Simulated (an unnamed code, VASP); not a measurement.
MgF2: VASP beside the unnamed code

```
CELL_PARAMETERS angstrom
0.00000 3.28218 3.28218
3.28218 0.00000 3.28218
3.28218 3.28218 0.00000
ATOMIC_POSITIONS crystal
Mg 0.00000 0.00000 0.00000
Mg 0.25000 0.25000 0.25000
F 0.62500 0.62500 0.62500
F 0.12500 0.62500 0.62500
F 0.62500 0.62500 0.12500
F 0.62500 0.12500 0.62500
```

Change from the starting cell: species swapped into the ErIr2 type (Fd-3m, No. 227).

Alike in both runs: functional PBE; k mesh 3 × 3 × 3; occupations gaussian, width 0.15 eV; no spin polarisation.

The unnamed code relaxed the structure, and its values are those at the end. VASP's run is a single point on that final structure, the one shown.

```csv
,VASP,unnamed code
version,VASP 6.6.1,unnamed code
potentials or method,"VASP PAW PBE potentials, release 64 (Mg, F), cutoff 600 eV","scalar-relativistic, plane waves, PAW"
valence electrons in the cell,32,48
```

```csv
,VASP,unnamed code,unnamed code less VASP
gap on the k mesh at the Fermi level (eV),none,none,-
pressure (GPa),-0.5,0.0,+0.44
```

A gap of «none» marks a metal or a gap that the smearing closes. VASP's potentials hold 32 valence electrons a cell and the unnamed code's 48, so a difference there can come from the potentials and not from the codes.

The k mesh is coarse, so the values compare programs but aren't converged.

How long it took:

|  | VASP | unnamed code |
| --- | --- | --- |
| wall time | not given | 16 s |
| run on | 1 core | 1 thread |
| processor | Intel Xeon Platinum 8375C (Ice Lake) | Intel Xeon at 2.5 GHz (Skylake/Cascade Lake) |
| launch command | `mpirun -np 1 vasp_std > vasp.out` | `dft run input.yaml --threads 1 --pin off --max-ram 2560MiB --backend cpu --events-out ev --progress --plain --runs-dir out` |

Each time is that of a single run on a host shared with other jobs, which can slow it. The unnamed code's time covers its whole relaxation, of 6 steps. The unnamed code was a development build. These times show the scale of the cost.
